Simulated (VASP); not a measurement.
# Tl (Im-3m) in VASP: notebook

Tl is run at these levels: PBE; tasks: single point, relaxation of cell and atoms.

All numbers are computed with VASP 6.6.1; they aren't measurements. Logs are shortened: lines on timing, memory, paths and dates and some standing lists are left out, and cuts for length are marked.

## Step 1: The cell of the first run

It takes space group Im-3m (No. 229, cubic). Conventional cell: a = 3.974 Å, b = 3.974 Å, c = 3.974 Å, α = 90.00°, β = 90.00°, γ = 90.00°. Within 4.5 Å of Tl (site symmetry m-3m) lie 14 Tl at 3.44 to 3.97 Å.

This isn't the form of Tl at room conditions, which is hcp.

## Step 2: Single point, PBE

Input file INCAR:

```
PREC = Accurate
ENCUT = 520
EDIFF = 1E-6
ISMEAR = 0
SIGMA = 0.1
LREAL = False
LASPH = True
NELM = 60
ALGO = Fast
ISIF = 2
LWAVE = False
LCHARG = False
GGA = PE
NBANDS = 12
```

Input file KPOINTS:

```
Automatic mesh
0
Gamma
  14 14 14
```

Input file POSCAR:

```
Tl
1.0
   -1.9870199694      1.9870199694      1.9870199694
    1.9870199694     -1.9870199694      1.9870199694
    1.9870199694      1.9870199694     -1.9870199694
Tl
1
Direct
    0.0000000000      0.0000000000      0.0000000000
```

Potentials or basis: VASP PAW PBE potentials, release 64 (Tl_d).

Started as:

```console
$ cat potpaw_PBE.64/Tl_d/POTCAR > POTCAR
$ mpirun -np 1 vasp_std > vasp.out
```

OUTCAR:

```text
PREC = Accurate
   ENCUT = 520
   EDIFF = 1E-6
   ISMEAR = 0
   LREAL = False
   LASPH = True
   NELM = 60
   ISIF = 2
   GGA = PE

 ion  position               nearest neighbor table
   1  0.000  0.000  0.000-

  LATTYP: Found a body centered cubic cell.
 ALAT       =     3.9740399388

  Lattice vectors:

 A1 = (  -1.9870199694,   1.9870199694,   1.9870199694)
 A2 = (   1.9870199694,  -1.9870199694,   1.9870199694)
 A3 = (   1.9870199694,   1.9870199694,  -1.9870199694)

Analysis of symmetry for initial positions (statically):
=====================================================================
 Subroutine PRICEL returns:
 Original cell was already a primitive cell.

 Routine SETGRP: Setting up the symmetry group for a
 body centered cubic supercell.

 Subroutine GETGRP returns: Found 48 space group operations
 (whereof 48 operations were pure point group operations)
 out of a pool of 48 trial point group operations.

The static configuration has the point symmetry O_h .

Analysis of symmetry for dynamics (positions and initial velocities):
=====================================================================
 Subroutine PRICEL returns:
 Original cell was already a primitive cell.

 Routine SETGRP: Setting up the symmetry group for a
 body centered cubic supercell.

 Subroutine GETGRP returns: Found 48 space group operations
 (whereof 48 operations were pure point group operations)
 out of a pool of 48 trial point group operations.

The dynamic configuration has the point symmetry O_h .

 Subroutine INISYM returns: Found 48 space group operations
 (whereof 48 operations are pure point group operations),
 and found     1 'primitive' translations

----------------------------------------------------------------------------------------

                                     Primitive cell

  volume of cell :      31.3810

  direct lattice vectors                    reciprocal lattice vectors
    -1.987019969  1.987019969  1.987019969     0.000000000  0.251633103  0.251633103
     1.987019969 -1.987019969  1.987019969     0.251633103  0.000000000  0.251633103
     1.987019969  1.987019969 -1.987019969     0.251633103  0.251633103  0.000000000

  length of vectors
     3.441619543  3.441619543  3.441619543     0.355862947  0.355862947  0.355862947

  position of ions in fractional coordinates (direct lattice)
     0.000000000  0.000000000  0.000000000

  ion indices of the primitive-cell ions
   primitive index   ion index
                 1           1

----------------------------------------------------------------------------------------

 KPOINTS: Automatic mesh

Automatic generation of k-mesh.
 Grid dimensions read from file:
 generate k-points for:   14   14   14

 Generating k-lattice:

  Cartesian coordinates                     Fractional coordinates (reciprocal lattice)
     0.000000000  0.017973793  0.017973793     0.071428571  0.000000000  0.000000000
     0.017973793  0.000000000  0.017973793     0.000000000  0.071428571  0.000000000
     0.017973793  0.017973793  0.000000000     0.000000000  0.000000000  0.071428571

  Length of vectors
     0.025418782  0.025418782  0.025418782

  Shift w.r.t. Gamma in fractional coordinates (k-lattice)
     0.000000000  0.000000000  0.000000000

 Subroutine IBZKPT returns following result:
 ===========================================

 Found    104 irreducible k-points:

 Following reciprocal coordinates:
            Coordinates               Weight
  0.000000  0.000000  0.000000      1.000000
  0.071429  0.000000  0.000000     12.000000
  0.142857  0.000000  0.000000     12.000000
  0.214286  0.000000  0.000000     12.000000
  0.285714  0.000000  0.000000     12.000000
  0.357143  0.000000  0.000000     12.000000
[... 16 lines left out ...]
  0.285714  0.285714  0.000000     24.000000
  0.357143  0.285714  0.000000     24.000000
 [... further k-points ...]
   k-points           NKPTS =    104   k-points in BZ     NKDIM =    104   number of bands    NBANDS=     12
   number of dos      NEDOS =    301   number of ions     NIONS =      1
   total plane-waves  NPLWV =  21952
   dimension x,y,z NGX =    28 NGY =   28 NGZ =   28
   dimension x,y,z NGXF=    56 NGYF=   56 NGZF=   56
   ions per type =               1
   NGX,Y,Z   is equivalent  to a cutoff of  13.53, 13.53, 13.53 a.u.
   NGXF,Y,Z  is equivalent  to a cutoff of  27.05, 27.05, 27.05 a.u.
 SYSTEM =  unknown system
   PREC   = accura    normal or accurate (medium, high low for compatibility)
   ISTART =      0    job   : 0-new  1-cont  2-samecut
   ICHARG =      2    charge: 1-file 2-atom 10-const
   ISPIN  =      1    spin polarized calculation?
   LNONCOLLINEAR =      F non collinear calculations
   LSORBIT =      F    spin-orbit coupling
   LASPH  =      T    aspherical Exc in radial PAW
   ENCUT  =  520.0 eV  38.22 Ry    6.18 a.u.   6.40  6.40  6.40*2*pi/ulx,y,z
   NELM   =     60;   NELMIN=  2; NELMDL= -5     # of ELM steps
   EDIFF  = 0.1E-05   stopping-criterion for ELM
   LREAL  =      F    real-space projection
   EDIFFG = 0.1E-04   stopping-criterion for IOM
   NSW    =      0    number of steps for IOM
   IBRION =     -1    ionic relax: 0-MD 1-quasi-New 2-CG
   NFREE  =      0    steps in history (QN), initial steepest desc. (CG)
   ISIF   =      2    stress and relaxation
   ISYM   =      2    0-nonsym 1-usesym 2-fastsym
   POTIM  = 0.5000    time-step for ionic-motion
   TEBEG  =    0.0;   TEEND  =   0.0 temperature during run
   PSTRESS=    0.0 pullay stress
   NELECT =      13.0000    total number of electrons
   NUPDOWN=      -1.0000    fix difference up-down
   EMIN   =  10.00;   EMAX   =-10.00  energy-range for DOS
   EFERMI =   0.00;   METHOD = LEGACY
   ISMEAR =     0;   SIGMA  =   0.10  broadening in eV -4-tet -1-fermi 0-gaus
   EFERMI_NEDOS =   21; number of points for ismear=-14 and -15
   IALGO  =     68    algorithm
   IMIX   =      4    mixing-type and parameters
     AMIX     =   0.40;   BMIX     =  1.00
     AMIX_MAG =   1.60;   BMIX_MAG =  1.00
  volume/ion in A,a.u.               =      31.38       211.77
  Fermi-wavevector in a.u.,A,eV,Ry     =   1.220395  2.306212 20.264024  1.489364
  Thomas-Fermi vector in A             =   2.355614
   LORBIT       =      0    0 simple, 1 ext, 2 COOP (PROOUT), +10 PAW based schemes
   GGA     = PE    functional components
   LHFCALC =     F    Hartree Fock is set to
   AEXX    =    0.0000 exact exchange contribution
   IVDW    =     0    specifies the selected vdW correction
   LEPSILON=     F    determine dielectric tensor
   LRPA    =     F    only Hartree local field effects (RPA)
 non-spin polarized calculation
 RMM-DIIS sequential band-by-band and
 Gauss-broadening in eV      SIGMA  =   0.10
  energy-cutoff  :      520.00
  volume of cell :       31.38
 maximum number of plane-waves:       887
 NGX is ok and might be reduce to    28
   NGX = 13   NGY = 13   NGZ = 13

 number of electron      12.9999998 magnetization

 Free energy of the ion-electron system (eV)
  ---------------------------------------------------
  ext. energy  EPLUGINS =         0.00000000
  ---------------------------------------------------
  free energy    TOTEN  =        -2.22361779 eV

  energy without entropy =       -2.22130322  energy(sigma->0) =       -2.22246051

 E-fermi :   5.7157     XC(G=0):  -9.7364

 val. band max:        5.6445881348   @ k =   0.2857   0.2143   0.2143
 cond. band min:       5.7557783427   @ k =  -0.4286   0.5000   0.2857
 fundamental gap:      0.1111902079
 Fermi energy:         5.7156606602

 k-point     1 :       0.0000    0.0000    0.0000
  band No.  band energies     occupation
      1      -5.9163      2.00000
      2      -5.9163      2.00000
      3      -5.9163      2.00000
      4      -5.5721      2.00000
      5      -5.5721      2.00000
      6      -3.7977      2.00000
      7      15.5233      0.00000
      8      15.5233      0.00000
      9      15.5233      0.00000
     10      17.7567      0.00000
     11      17.7567      0.00000
     12      17.7567      0.00000

 k-point     2 :       0.0714    0.0000    0.0000
  band No.  band energies     occupation
      1      -5.9235      2.00000
      2      -5.9104      2.00000
      3      -5.8900      2.00000
      4      -5.5799      2.00000
      5      -5.5722      2.00000
      6      -3.6917      2.00000
      7      14.3841      0.00000
      8      15.1403      0.00000
      9      15.3252      0.00000
     10      17.2396      0.00000
     11      17.6144      0.00000
     12      17.6896      0.00000

 k-point     3 :       0.1429    0.0000    0.0000
  band No.  band energies     occupation
      1      -5.9434      2.00000
      2      -5.9000      2.00000
      3      -5.8155      2.00000
      4      -5.5992      2.00000
      5      -5.5727      2.00000
      6      -3.3693      2.00000
      7      12.2141      0.00000
      8      14.2699      0.00000
      9      14.7718      0.00000
     10      16.5412      0.00000
     11      17.3013      0.00000
     12      17.8112      0.00000

 k-point     4 :       0.2143    0.0000    0.0000
  band No.  band energies     occupation
      1      -5.9720      2.00000
      2      -5.9021      2.00000
      3      -5.7051      2.00000
      4      -5.6172      2.00000
      5      -5.5731      2.00000
      6      -2.8245      2.00000
      7       9.9337      0.00000
      8      13.2869      0.00000
      9      14.0714      0.00000
     10      15.9676      0.00000
     11      16.9704      0.00000
     12      18.2795      0.00000

 k-point     5 :       0.2857    0.0000    0.0000
  band No.  band energies     occupation
      1      -6.0037      2.00000
      2      -5.9278      2.00000
      3      -5.6202      2.00000
      4      -5.5786      2.00000
      5      -5.5732      2.00000
      6      -2.0619      2.00000
      7       7.7595      0.00000
      8      12.3913      0.00000
      9      13.4206      0.00000
     10      15.5442      0.00000
     11      16.6918      0.00000
     12      19.0123      0.00000

 k-point     6 :       0.3571    0.0000    0.0000
  band No.  band energies     occupation
      1      -6.0319      2.00000
      2      -5.9671      2.00000
      3      -5.6104      2.00000
      4      -5.5730      2.00000
      5      -5.4607      2.00000
      6      -1.1076      2.00000
      7       5.7775      0.38184
      8      11.6880      0.00000
      9      12.9153      0.00000
     10      15.2607      0.00000
     11      16.4886      0.00000
     12      19.9078      0.00000

 k-point     7 :       0.4286    0.0000    0.0000
  band No.  band energies     occupation
      1      -6.0514      2.00000
      2      -6.0002      2.00000
      3      -5.5991      2.00000
      4      -5.5727      2.00000
      5      -5.3769      2.00000
      6      -0.0600      2.00000
      7       4.1075      2.00000
      8      11.2408      0.00000
      9      12.5990      0.00000
     10      15.0999      0.00000
     11      16.3663      0.00000
     12      20.7898      0.00000

 k-point     8 :       0.5000    0.0000    0.0000
  band No.  band energies     occupation
      1      -6.0584      2.00000
      2      -6.0128      2.00000
      3      -5.5945      2.00000
      4      -5.5726      2.00000
      5      -5.3465      2.00000
      6       0.5724      2.00000
      7       3.2669      2.00000
      8      11.0874      0.00000
      9      12.4917      0.00000
     10      15.0480      0.00000
     11      16.3256      0.00000
     12      21.2255      0.00000
[... 166 lines left out ...]
 k-point    20 :       0.2143    0.2143    0.0000
  band No.  band energies     occupation
      1      -5.9993      2.00000
      2      -5.8748      2.00000
      3      -5.6298      2.00000
      4      -5.6186      2.00000
      5      -5.5119      2.00000
      6      -0.9152      2.00000
      7       6.5735      0.00000
      8       8.9101      0.00000
      9      12.2733      0.00000
     10      17.3336      0.00000
     11      17.5003      0.00000
     12      20.6911      0.00000

 k-point    21 :       0.2857    0.2143   -0.0000
  band No.  band energies     occupation
      1      -6.0111      2.00000
      2      -5.8627      2.00000
      3      -5.6317      2.00000
      4      -5.6097      2.00000
      5      -5.4779      2.00000
      6       0.0176      2.00000
      7       5.3441      2.00000
      8       7.9567      0.00000
      9      11.9166      0.00000
     10      17.1512      0.00000
     11      18.2492      0.00000
     12      20.9302      0.00000

 k-point    22 :       0.3571    0.2143   -0.0000
  band No.  band energies     occupation
      1      -6.0179      2.00000
      2      -5.8609      2.00000
      3      -5.6394      2.00000
      4      -5.5912      2.00000
      5      -5.4597      2.00000
      6       0.8109      2.00000
      7       4.3462      2.00000
      8       7.5239      0.00000
      9      11.7323      0.00000
     10      17.0262      0.00000
     11      19.2052      0.00000
     12      20.3032      0.00000

 k-point    23 :       0.2857    0.2857    0.0000
  band No.  band energies     occupation
      1      -6.0118      2.00000
      2      -5.8085      2.00000
      3      -5.6701      2.00000
      4      -5.5852      2.00000
      5      -5.4912      2.00000
      6       0.8001      2.00000
      7       4.9705      2.00000
      8       6.6353      0.00000
      9      11.6834      0.00000
     10      17.9054      0.00000
     11      18.1666      0.00000
     12      20.2841      0.00000

 k-point    24 :       0.3571    0.2857    0.0000
  band No.  band energies     occupation
      1      -6.0118      2.00000
      2      -5.7795      2.00000
      3      -5.6944      2.00000
      4      -5.5631      2.00000
      5      -5.5082      2.00000
      6       1.1643      2.00000
      7       4.8496      2.00000
      8       6.0830      0.00000
      9      11.6042      0.00000
     10      17.9416      0.00000
     11      18.9853      0.00000
     12      19.2341      0.00000

 [... further k-points ...]
[... 5 lines left out ...]
  --------------------------------------------------------------------------------------
  -------------------------------------------------------------------------------------
  Total       -0.0203278     -0.0203278     -0.0203278      0.0000000      0.0000000      0.0000000
  in kB       -1.0378515     -1.0378515     -1.0378515      0.0000000      0.0000000      0.0000000
  external PRESSURE =      -1.0378515 kB  Pullay stress =       0.0000000 kB

 VOLUME and BASIS-vectors are now :
 -----------------------------------------------------------------------------
  energy-cutoff  :      520.00
  volume of cell :       31.38
      direct lattice vectors                 reciprocal lattice vectors
    -1.987019969  1.987019969  1.987019969     0.000000000  0.251633103  0.251633103
     1.987019969 -1.987019969  1.987019969     0.251633103  0.000000000  0.251633103
     1.987019969  1.987019969 -1.987019969     0.251633103  0.251633103  0.000000000

 POSITION                                       TOTAL-FORCE (eV/Angst)
 -----------------------------------------------------------------------------------
      0.00000      0.00000      0.00000         0.000000     -0.000000      0.000000
 -----------------------------------------------------------------------------------
    total drift:                               -0.000000     -0.000000     -0.000000

  FREE ENERGIE OF THE ION-ELECTRON SYSTEM (eV)
  ---------------------------------------------------
  free  energy   TOTEN  =        -2.2236177893 eV

  energy  without entropy=       -2.2213032210  energy(sigma->0) =       -2.22246051
```

Wall time 16 s (1 thread of Intel Xeon 6975P-C (Granite Rapids), shared host); peak memory 0.17 GiB.

What came out:

```yaml
Free_energy: -2.2236 eV
Pressure: -0.1 GPa
Band_gap_on_the_k_mesh: zero (an odd number of electrons rules out a gap without spin polarisation)
```

Levels at points of the mesh, in eV from the Fermi level:
```tsv
k point	band 4	band 5	band 6	band 7	band 8	band 9
(0.00, 0.00, 0.00)	-11.29	-11.29	-9.51	9.81	9.81	9.81
(0.50, 0.00, 0.00)	-11.29	-11.06	-5.14	-2.45	5.37	6.78
(0.50, 0.50, 0.50)	-11.12	-11.12	-2.16	1.37	1.37	1.37
```

Caveat: spin-orbit coupling is left out, which moves the levels of the heavy elements.

(Continued in part 2 of 2.)
